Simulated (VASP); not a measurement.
# Al16O23 (a cell with a defect) in VASP: further runs, part 2 of 2

VASP 6.6.1. Earlier steps stand in the parts before.

### 4 Single point, PBE

INCAR reads:

```
PREC = Accurate
ENCUT = 520
EDIFF = 1E-6
ISMEAR = 0
SIGMA = 0.01
LREAL = Auto
LASPH = True
NELM = 120
ALGO = Normal
ISIF = 2
LWAVE = False
LCHARG = False
GGA = PE
NBANDS = 118
NELECT = 184.0
GGA_COMPAT = False
```

KPOINTS reads:

```
Automatic mesh
0
Gamma
  1 1 1
  0.25 0.25 0.25
```

POSCAR reads:

```
Al16O23
1.0
    2.4039417600      1.3879164200      4.3742070900
   -4.8078835200      2.7758328500      8.7484141900
    0.0000000000     -5.5516656900      8.7484141900
Al O
16 23
Direct
    0.6408386414      0.3234067351      0.3211723864
    0.8870888416      0.4209810551      0.3956953780
    0.1505563714      0.0688332179      0.0787698177
    0.3495472174      0.1693594611      0.1845152928
    0.6640428989      0.3057056400      0.8541707595
    0.8701436021      0.4258048794      0.9285153297
    0.1422895275      0.0792823947      0.5757846978
    0.3562178872      0.1772671406      0.6763375043
    0.6437543776      0.8200982080      0.3254629181
    0.8435276829      0.9298073262      0.4261930955
    0.1549034247      0.5779536348      0.0628921408
    0.3513365616      0.6767965800      0.1761199522
    0.6328001253      0.8290922561      0.8271184202
    0.8437225348      0.9293397650      0.9278556940
    0.1054437835      0.5832573230      0.5683830995
    0.3145388415      0.6978409231      0.6818919637
    0.4368101865      0.0263209455      0.3808008392
    0.9436458473      0.1238615395      0.2815849380
    0.0603250913      0.3770608976      0.2104678596
    0.7503490463      0.2202439431      0.0390948166
    0.2418947484      0.2829156275      0.4710351394
    0.5535619431      0.4742818383      0.1226129614
    0.4349749874      0.0297334424      0.8778908791
    0.9373559536      0.1313410965      0.7790398474
    0.0576982178      0.3768279120      0.7208229259
    0.7458933812      0.2316501940      0.5282179816
    0.2617001047      0.2757190705      0.9707377768
    0.4463733653      0.5270894374      0.3799401691
    0.9448769020      0.6217778456      0.2802694645
    0.0516075813      0.8716520891      0.2282204357
    0.7491770175      0.7223163490      0.0254632249
    0.2501141442      0.7649840832      0.4797597786
    0.5536496460      0.9706936077      0.1283551692
    0.4511173108      0.5266107891      0.8635154959
    0.9641072250      0.6203999440      0.7717640160
    0.0362718230      0.8863868530      0.7240900279
    0.7225706221      0.7197850385      0.5315460597
    0.2465698923      0.7774948460      0.9706285911
    0.5530805959      0.9741710051      0.6256489763
```

Potentials or basis: VASP PAW PBE potentials, release 64 (Al, O).

Launch:

```bash
$ cat potpaw_PBE.64/Al/POTCAR potpaw_PBE.64/O/POTCAR > POTCAR
$ mpirun -np 1 vasp_std > vasp.out
```

OUTCAR:

```text
PREC = Accurate
   ENCUT = 520
   EDIFF = 1E-6
   ISMEAR = 0
   LREAL = Auto
   LASPH = True
   NELM = 120
   ISIF = 2
   GGA = PE
   NELECT = 184.0

 ion  position               nearest neighbor table
   1  0.641  0.323  0.321-  18 1.86  21 1.86  22 1.86  19 2.04  28 2.05  26 2.05   2 2.59  12 2.82
                             4 2.83   8 2.83   2 3.13   6 3.18  10 3.21
   2  0.887  0.421  0.396-  19 1.81  29 1.82  21 1.84  26 1.92  28 1.95   1 2.59  11 2.68   7 2.78
                             1 3.13  15 3.14   4 3.28   9 3.30
   3  0.151  0.069  0.079-  23 1.86  20 1.86  30 1.88  33 1.97  18 2.00  27 2.03   4 2.68  14 2.77
                            10 2.78   6 2.85  12 3.21   4 3.27   8 3.28   5 3.30
   4  0.350  0.169  0.185-  17 1.84  19 1.86  20 1.91  18 1.96  33 1.97  27 2.03   5 2.67   3 2.68
                             9 2.79   1 2.83   7 3.21   3 3.27   2 3.28  11 3.32
   5  0.664  0.306  0.854-  20 1.80  24 1.82  27 1.83  34 1.93  25 1.99   6 2.61   4 2.67   8 2.80
                            14 3.15  16 3.17   6 3.27   3 3.30
   6  0.870  0.426  0.929-  27 1.84  35 1.85  22 1.86  25 2.03  20 2.04  34 2.13   5 2.61   3 2.85
                            11 2.85  15 2.87   1 3.18  13 3.27   5 3.27
   7  0.142  0.079  0.576-  36 1.86  17 1.87  26 1.88  21 1.97  24 1.99  39 1.99   8 2.67   2 2.78
                            10 2.81  14 2.82  16 3.13   4 3.21   8 3.22
   8  0.356  0.177  0.676-  23 1.87  25 1.87  26 1.88  39 1.99  24 2.01  21 2.03   7 2.67  13 2.78
                             5 2.80   1 2.83   7 3.22  15 3.27   3 3.28
   9  0.644  0.820  0.325-  33 1.86  29 1.87  32 1.90  37 1.95  30 2.00  17 2.03  10 2.72   4 2.79
[... 36 lines left out ...]
  38  0.247  0.777  0.971-  13 1.85  14 1.88  11 1.94  12 2.01
  39  0.553  0.974  0.626-  13 1.87  10 1.87   8 1.99   7 1.99

  LATTYP: Found a base centered monoclinic cell.
 ALAT       =    14.1357249055
 B/A-ratio  =     0.6802457681
 C/A-ratio  =     0.3664920511
 COS(beta)  =    -0.1016821385

  Lattice vectors:

 A1 = (   7.2118252800,  -1.3879164300,  -4.3742071000)
 A2 = (   2.4039417600,   6.9395821100,  -4.3742071000)
 A3 = (   2.4039417600,   1.3879164200,   4.3742070900)

Analysis of symmetry for initial positions (statically):
=====================================================================
[... 204 lines left out ...]
   LRPA    =     F    only Hartree local field effects (RPA)
 non-spin polarized calculation
 Gauss-broadening in eV      SIGMA  =   0.01
  energy-cutoff  :      520.00
  volume of cell :      350.27
 maximum number of plane-waves:      9444
 NGX is ok and might be reduce to    40

 number of electron     184.0000002 magnetization

 Free energy of the ion-electron system (eV)
  ---------------------------------------------------
  ext. energy  EPLUGINS =         0.00000000
  ---------------------------------------------------
  free energy    TOTEN  =      -304.81513539 eV

  energy without entropy =     -304.81513539  energy(sigma->0) =     -304.81513539

 E-fermi :   5.6082     XC(G=0): -11.3099

 val. band max:        5.5127426441   @ k =   0.2500   0.2500   0.2500
 cond. band min:       9.5439198524   @ k =   0.2500   0.2500   0.2500
 fundamental gap:      4.0311772084
 Fermi energy:         5.6082153914

 k-point     1 :       0.2500    0.2500    0.2500
  band No.  band energies     occupation
      1     -13.1101      2.00000
      2     -12.2771      2.00000
      3     -12.1881      2.00000
      4     -12.1317      2.00000
      5     -12.0410      2.00000
      6     -12.0283      2.00000
[... 96 lines left out ...]
    103      15.2651      0.00000
    104      15.3510      0.00000
 [bands above 104 left out]

------------------------ aborting loop because EDIFF is reached ----------------------------------------

  FORCE on cell =-STRESS in cart. coord.  units (eV):
  Direction    XX          YY          ZZ          XY          YZ          ZX
  --------------------------------------------------------------------------------------
  -------------------------------------------------------------------------------------
  Total      -17.1500940    -17.9732210    -20.8874821     -0.3725485     -2.9504439      1.1342026
  in kB      -78.4475254    -82.2126521    -95.5429912     -1.7041019    -13.4958458      5.1880407
  external PRESSURE =     -85.4010562 kB  Pullay stress =       0.0000000 kB

 VOLUME and BASIS-vectors are now :
 -----------------------------------------------------------------------------
  energy-cutoff  :      520.00
  volume of cell :      350.27
      direct lattice vectors                 reciprocal lattice vectors
     2.403941760  1.387916420  4.374207090     0.207991728  0.120084080  0.076204287
    -4.807883520  2.775832850  8.748414190    -0.103995864  0.060042040  0.038102144
     0.000000000 -5.551665690  8.748414190    -0.000000000 -0.120084080  0.038102144

 POSITION                                       TOTAL-FORCE (eV/Angst)
 -----------------------------------------------------------------------------------
     -0.01436      0.00411      8.44221         0.004735      0.006395     -0.003868
      0.10848      0.20301     11.02493        -0.005565     -0.002085      0.011409
      0.03099     -0.03727      1.94986        -0.006923      0.000362     -0.006466
      0.02603     -0.06911      4.62483        -0.003195      0.002987      0.011507
      0.12652     -2.97185     13.05174        -0.001133      0.004144     -0.012944
      0.04455     -2.76516     15.65434        -0.000730     -0.005048      0.006361
[... 31 lines left out ...]
     -3.14536     -2.88819     16.37186        -0.004988      0.002266     -0.002227
     -3.35413     -0.00163     16.41518        -0.001742      0.001784      0.000142
 -----------------------------------------------------------------------------------
    total drift:                               -0.014177     -0.006703     -0.001024

  FREE ENERGIE OF THE ION-ELECTRON SYSTEM (eV)
  ---------------------------------------------------
  free  energy   TOTEN  =      -304.8151353943 eV

  energy  without entropy=     -304.8151353943  energy(sigma->0) =     -304.81513539
```

stdout:

```text
POSCAR found type information on POSCAR AlO
 POSCAR found :  2 types and      39 ions
 scaLAPACK will be used
 LDA part: xc-table for (Slater+PW92), standard interpolation
 POSCAR, INCAR and KPOINTS ok, starting setup
 FFT: planning ... GRIDC
 FFT: planning ... GRID_SOFT
 FFT: planning ... GRID
 WAVECAR not read
 entering main loop
 the old and the new charge density differ
 old charge density:   186.00000 new  184.00000
    0.341E+01
```

Wall time 3.4 min (1 thread of Intel Xeon 8481C, shared host); peak memory 0.52 GiB.

Results:

```
Free energy   : -304.8151 eV
Largest force : 0.014 eV/Å
```

Forces on the atoms (eV/Å):
```
Al   0.005  0.006 -0.004
Al  -0.006 -0.002  0.011
Al  -0.007  0.000 -0.006
Al  -0.003  0.003  0.012
Al  -0.001  0.004 -0.013
Al  -0.001 -0.005  0.006
Al   0.004 -0.010 -0.007
Al   0.001 -0.002  0.010
Al   0.001 -0.001 -0.003
Al   0.006 -0.002  0.002
Al  -0.001 -0.007 -0.008
Al  -0.001  0.004  0.006
Al   0.001  0.001 -0.009
Al   0.007  0.006  0.004
Al  -0.004  0.000 -0.008
Al   0.005  0.007  0.011
O   -0.002 -0.002 -0.001
O   -0.002 -0.006  0.002
O    0.006  0.005 -0.004
O    0.007 -0.004  0.003
O    0.001  0.000  0.002
O   -0.004 -0.002 -0.003
O   -0.004  0.000  0.002
O    0.002  0.000  0.002
O    0.001  0.009  0.000
O   -0.006 -0.010 -0.003
O   -0.006  0.006 -0.008
O   -0.004 -0.006  0.002
O   -0.003  0.000  0.007
O    0.003  0.001  0.000
O    0.005 -0.004 -0.004
O    0.000  0.001  0.000
O    0.006  0.000  0.002
O    0.003  0.006  0.004
O   -0.001 -0.003 -0.004
O   -0.002  0.002  0.005
O    0.001 -0.001 -0.006
O   -0.005  0.002 -0.002
O   -0.002  0.002  0.000
```

Caveat: the k points lie up to 1.22 Å⁻¹ apart, too coarse for converged energies, forces and pressures; the cell carries a net charge on a neutralising background, which shifts energy and pressure; the cell is charged against a uniform background, so pressure and absolute levels hang on convention.
